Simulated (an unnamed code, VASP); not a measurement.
# O: VASP beside the unnamed code

INCAR

```
PREC = Accurate ; ENCUT = 600
EDIFF = 1E-6 ; ISMEAR = 0
SIGMA = 0.15 ; LREAL = False
LASPH = True ; NELM = 120
ALGO = Normal ; ISIF = 2
LWAVE = False ; LCHARG = False
GGA = PS ; NBANDS = 13
GGA_COMPAT = False
```

KPOINTS

```
regular mesh
0
Gamma
  22 22 22
```

The input POSCAR:

```
O
1.0
    0.0000000000      1.5609274298      4.2104867908
    1.5662790618      0.0000000000      4.2104867908
    1.5662790618      1.5609274298      0.0000000000
O
2
Direct
    0.0675080576      0.0675080576      0.9324919424
    0.9324919424      0.9324919424      0.0675080576
```

Input for the unnamed code:

```yaml
crystal:
  lattice:
    - [0.0, 1.5609274298, 4.2104867908]
    - [1.5662790618, 0.0, 4.2104867908]
    - [1.5662790618, 1.5609274298, 0.0]
  atoms:
    - { symbol: O, position: [0.0675080576, 0.0675080576, 0.9324919424] }
    - { symbol: O, position: [0.9324919424, 0.9324919424, 0.0675080576] }
basis:
  ecutwfc: 520.0
kpoints:
  mp_grid: { grid: [22, 22, 22] }
hamiltonian:
  xc: pbesol
scf:
  occupations: { method: gaussian, width: 0.15 }
output:
  forces: true
  stress: true
  eigenvalues: true
```

Change from the starting cell: volume 10.294 Å^3 an atom, stretch along c over the lengths across it, relative to the relaxed cell 1.0000.

Alike in both runs: task single point; functional PBEsol; k mesh 22 × 22 × 22; occupations gaussian, width 0.15 eV; no spin polarisation.

```csv
,VASP,unnamed code
version,VASP 6.6.1,unnamed code
potentials or method,"VASP PAW PBE potentials, release 64 (O)","scalar-relativistic, plane waves, PAW"
plane-wave cutoff (eV),600,520
valence electrons in the cell,12,12
```

```tsv
	VASP	unnamed code	unnamed code less VASP
gap on the k mesh at the Fermi level (eV)	none	none	-
rms of the force components (eV/Å)	5.153	3.580	-1.5734
```

VASP's potentials were made for PBE, not for PBEsol. Atom by atom the forces differ by 1.573 eV/Å (rms over components). A gap of «none» marks a metal or a gap that the smearing closes.

Noted on VASP's run: the standard files for N, O and F lose accuracy on very short bonds; spin is off for a triplet molecule.

Time and hardware:

- unnamed code: 17 s of wall time on 1 thread of an Arm Neoverse V2, started by `dft run input.yaml --threads 1 --pin off --max-ram 2048MiB --backend cpu --events-out ev --progress --plain --runs-dir out`.

Each run was timed once on a shared host, so it is rough. A time includes anything else that the run computed. The unnamed code was a development build. These times show the scale of the cost.
